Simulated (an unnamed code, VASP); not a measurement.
**InSb: VASP beside the unnamed code**

The input INCAR:

```
ALGO = Normal
DIPOL = 0.5 0.5 0.369
EDIFF = 1E-6
ENCUT = 400
GGA = PE
GGA_COMPAT = F
IDIPOL = 3
ISIF = 2
ISMEAR = 0
IVDW = 12
LASPH = T
LCHARG = F
LDIPOL = T
LREAL = F
LWAVE = F
NBANDS = 26
NELM = 120
NELMDL = -8
PREC = Accurate
SIGMA = 0.05
```

The input KPOINTS:

```
k-points
0
Gamma
  6 6 1
```

Contents of POSCAR:

```
InSb
1.0
    4.6453219063      0.0000000000      0.0000000000
   -2.3226609532      4.0229667796      0.0000000000
    0.0000000000      0.0000000000     19.0491162848
In Sb
2 2
Direct
    0.3333333333      0.6666666667      0.2768925374
    0.3333333333      0.6666666667      0.5012892011
    0.6666666667      0.3333333333      0.2362314310
    0.6666666667      0.3333333333      0.4606280948
```

Input for the unnamed code:

```yaml
crystal:
  lattice:
    - [4.6453219063, 0.0, 0.0]
    - [-2.3226609532, 4.0229667796, 0.0]
    - [0.0, 0.0, 19.0491162848]
  atoms:
    - { symbol: In, position: [0.3333333333, 0.6666666667, 0.2768925374] }
    - { symbol: Sb, position: [0.6666666667, 0.3333333333, 0.236231431] }
    - { symbol: In, position: [0.3333333333, 0.6666666667, 0.5012892011] }
    - { symbol: Sb, position: [0.6666666667, 0.3333333333, 0.4606280948] }
basis:
  ecutwfc: 420
kpoints:
  mp_grid: { grid: [6, 6, 1] }
hamiltonian:
  xc: pbe
  pseudopotentials: { kind: paw, paw: { folder: soft_1 } }
  dispersion: d3bj
scf:
  occupations: { method: gaussian, width: 0.05 }
output:
  forces: true
  eigenvalues: true
efield:
  axis: 3
  dipole_correction: true
  ramp_width: 0.04
```

Alike in both runs: task single point; functional PBE; dispersion D3(BJ); k mesh 6 × 6 × 1; occupations gaussian, width 0.05 eV; no spin polarisation.

|  | VASP | unnamed code |
| --- | --- | --- |
| version | VASP 6.6.1 | unnamed code |
| potentials or method | VASP PAW PBE potentials, release 64 (In_d, Sb), cutoff 400 eV | scalar-relativistic, plane waves, PAW |
| valence electrons in the cell | 36 | 56 |

The unnamed code gave:

* gap on the k mesh at the Fermi level (eV): 0.06
* least direct gap on the mesh (eV): 0.07
* rms of the force components (eV/Å): 0.074

Q: Which values does VASP return?

A: gap on the k mesh at the Fermi level (eV): 0.05; least direct gap on the mesh (eV): 0.06; rms of the force components (eV/Å): 0.074.

VASP's potentials hold 36 valence electrons a cell and the unnamed code's 56, so a difference there can come from the potentials and not from the codes.

Spin-orbit coupling is off throughout.

Cost of the runs:

|  | VASP | unnamed code |
| --- | --- | --- |
| wall time | not given | 5.5 s |
| run on | 1 core | 1 thread |
| processor | Intel Xeon Platinum 8559C (Emerald Rapids) | Intel Xeon Platinum 8559C (Emerald Rapids) |
| launch command | `mpirun -np 1 vasp_std > vasp.out` | `dft run input.yaml --threads 1 --pin off --max-ram 3072MiB --backend cpu --events-out ev --progress --plain --runs-dir out` |

Each run was timed once on a host shared with other jobs, which can slow it. A time includes anything else that the run computed. The unnamed code was a development build.
